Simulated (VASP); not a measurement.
SbP:

```
Sb P
1.0
     3.30227    0.00000    0.00000
     0.00000    3.30227    0.00000
     0.00000    0.00000    4.32833
Sb P
1 1
Direct
  0.50000 0.50000 0.50000
  0.00000 0.00000 0.00000
```

| Quantity | Value |
| --- | --- |
| Program | VASP 6.6.1 |
| Task | relaxation of cell and atoms |
| Functional | r2SCAN |
| Potentials or basis | VASP PAW PBE potentials, release 64 (Sb, P) |
| Cutoff | 600 eV |
| k mesh | 6 × 6 × 4 |
| Occupations | gaussian, width 0.1 eV |
| Spin | no spin polarisation |

At the start: pressure -8.5 GPa; volume 23.60 Å³/atom.

Task: How do energy, volume and symmetry change on relaxing?

Result: Over 14 steps the energy falls by 234.8 meV/atom and the volume is 20.44 Å³/atom (-13.4 %); space group P4/mmm (No. 123, to 0.1 Å) before, Pm-3m (No. 221, to 0.1 Å).

The path:
| step | energy change (eV) | largest force (eV/Å) | pressure (GPa) | volume (Å³) |
| --- | --- | --- | --- | --- |
| 1 | 0.0000 | 0.0000 | -8.48 | 47.20 |
| 2 | -0.2374 | 0.0000 | 3.80 | 39.13 |
| 3 | -0.2448 | 0.0000 | 1.90 | 40.09 |
| 4 | -0.2455 | 0.0000 | 1.18 | 40.46 |
| 5 | -0.3042 | 0.0000 | -0.03 | 40.73 |
| 6 | -0.3895 | 0.0000 | -0.76 | 41.10 |
| 7 | -0.4667 | 0.0000 | -1.29 | 41.54 |
| 8 | -0.4668 | 0.0000 | -1.29 | 41.52 |
| 9 | -0.4345 | 0.0000 | -1.35 | 41.35 |
| 10 | -0.4670 | 0.0000 | -1.30 | 41.51 |
| 11 | -0.4597 | 0.0000 | -1.35 | 41.44 |
| 12 | -0.4671 | 0.0000 | -1.31 | 41.50 |
| 13 | -0.4635 | 0.0000 | 2.17 | 39.90 |
| 14 | -0.4696 | 0.0000 | -0.09 | 40.87 |

Final structure:
```xyz
2
Lattice="3.4306 0.0000 0.0000 0.0000 3.4306 0.0000 0.0000 0.0000 3.4729" Properties=species:S:1:pos:R:3 pbc="T T T"
Sb    1.7153    1.7153    1.7365
P     0.0000    0.0000    0.0000
```

Caveat: the k points lie up to 0.45 Å⁻¹ apart in the final cell, too coarse for converged energies and pressures of a metal; a cell axis changed by over 15 % at a fixed basis, so the end point is rough; the PAW data sets were made with another functional, which shifts forces and pressure a little.

Timing: the r2SCAN cell relaxation behind this (2 atoms in its input) took 17 min of wall time on one MPI rank of Intel Xeon 8259CL. Launch command: `mpirun -np 1 vasp_std > vasp.out`. The host was shared with other jobs.
